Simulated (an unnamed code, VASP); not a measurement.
## One calculation of Te, two programs

Contents of INCAR:

```
SYSTEM = Te
ALGO = Normal ; EDIFF = 1E-7
ENCUT = 520 ; GGA = PS
ISIF = 2 ; ISMEAR = -1
LASPH = .True. ; LCHARG = .False.
LREAL = .False. ; LWAVE = .False.
NBANDS = 13 ; NELM = 80
PREC = Accurate ; SIGMA = 0.1
```

The input KPOINTS:

```
k-points
0
Gamma
  10 10 10
  0 0 0
```

File POSCAR:

```
Te
1.0
    0.0000000000      2.9428865435      2.9428865435
    2.9428865435      0.0000000000      2.9428865435
    2.9428865435      2.9428865435      0.0000000000
Te
2
Direct
   -0.1250000000     -0.1250000000     -0.1250000000
    0.1250000000      0.1250000000      0.1250000000
```

Input for the unnamed code:

```yaml
crystal:
  lattice:
    - [0.0, 2.9428865435, 2.9428865435]
    - [2.9428865435, 0.0, 2.9428865435]
    - [2.9428865435, 2.9428865435, 0.0]
  atoms:
    - { symbol: Te, position: [-0.125, -0.125, -0.125] }
    - { symbol: Te, position: [0.125, 0.125, 0.125] }
kpoints:
  mp_grid: { grid: [10, 10, 10] }
scf:
  occupations: { method: fermi_dirac, width: 0.1 }
hamiltonian:
  xc: pbesol
  pseudopotentials: { kind: all_electron, lapw: { basis_error: 0.001 } }
output:
  forces: true
  stress: true
  eigenvalues: true
  populations: true
```

Change from the starting cell: volume scaled by 0.58, LAPW.

Alike in both runs: task single point; functional PBEsol; k mesh 10 × 10 × 10; occupations fermi-dirac, width 0.1 eV; no spin polarisation.

|  | VASP | unnamed code |
| --- | --- | --- |
| version | VASP 6.6.1 | unnamed code |
| potentials or method | VASP PAW PBE potentials, release 64 (Te), cutoff 520 eV | all-electron LAPW, scalar-relativistic |

```tsv
	VASP	unnamed code	unnamed code less VASP
pressure (GPa)	53.5	52.6	-0.90
```

VASP's potentials were made for PBE, not for PBEsol. Both programs put the cell under a high pressure, so it lies far from rest at this level. The unnamed code ran all-electron here, and VASP with PAW potentials.

Neither program's run includes spin-orbit coupling.

Cost of the runs:

|  | unnamed code | VASP |
| --- | --- | --- |
| wall time | 23 s | not given |
| run on | 1 thread | 1 core |
| processor | Arm Neoverse V1 | Intel Xeon Platinum 8488C (Sapphire Rapids) |
| launch command | `dft run input.yaml --threads 1 --pin off --max-ram 2048MiB --backend cpu --events-out ev --progress --plain --runs-dir out` | `mpirun -np 1 vasp_std > vasp.out` |

Each time is that of a single run on a host shared with other jobs, which can slow it. A time includes anything else that the run computed. The unnamed code was a development build.
